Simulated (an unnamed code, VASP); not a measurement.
**NbSe2I in VASP and in the unnamed code**

```
CELL_PARAMETERS angstrom
4.39354 0.00000 0.00000
-2.19677 3.80491 0.00000
0.00000 0.00000 6.86823
ATOMIC_POSITIONS crystal
Nb 0.33333 0.66667 0.18416
Se 0.00000 0.00000 0.07601
Se 0.33333 0.66667 0.56372
I 0.66667 0.33333 0.80211
```

Alike in both runs: task relaxation of cell and atoms; functional PBE; k mesh 4 × 4 × 2; occupations gaussian, width 0.15 eV; no spin polarisation.

```csv
,VASP,unnamed code
version,VASP 6.6.1,unnamed code
potentials or method,"VASP PAW PBE potentials, release 64 (Nb_sv, Se, I)","scalar-relativistic, plane waves, PAW"
plane-wave cutoff (eV),500,420
valence electrons in the cell,32,62
```

```tsv
	VASP	unnamed code	unnamed code less VASP
gap on the k mesh at the Fermi level, each at its own relaxed structure (eV)	0.68	0.65	-0.032
relaxed volume (Å³/atom)	32.09	32.12	+0.035
relaxed length of the cell vector where the two differ most in proportion (Å)	7.115	7.157	+0.0416
```

VASP's potentials hold 32 valence electrons a cell and the unnamed code's 62, so a difference there can come from the potentials and not from the codes.

The k mesh is coarse, so the values compare programs but aren't converged. Spin-orbit coupling is off throughout.

Time and hardware:

|  | VASP | unnamed code |
| --- | --- | --- |
| wall time | not given | 40 s |
| run on | 1 core | 1 thread |
| processor | Intel Xeon 8481C | Arm Neoverse V2 |
| launch command | `mpirun -np 1 vasp_std > vasp.out` | `dft run input.yaml --threads 1 --pin off --max-ram 2560MiB --backend cpu --events-out ev --progress --plain --runs-dir out` |

Each run was timed once on a host shared with other jobs, which can slow it. The unnamed code's time covers its whole relaxation, of 9 steps. The unnamed code was a development build. These times show the scale of the cost.
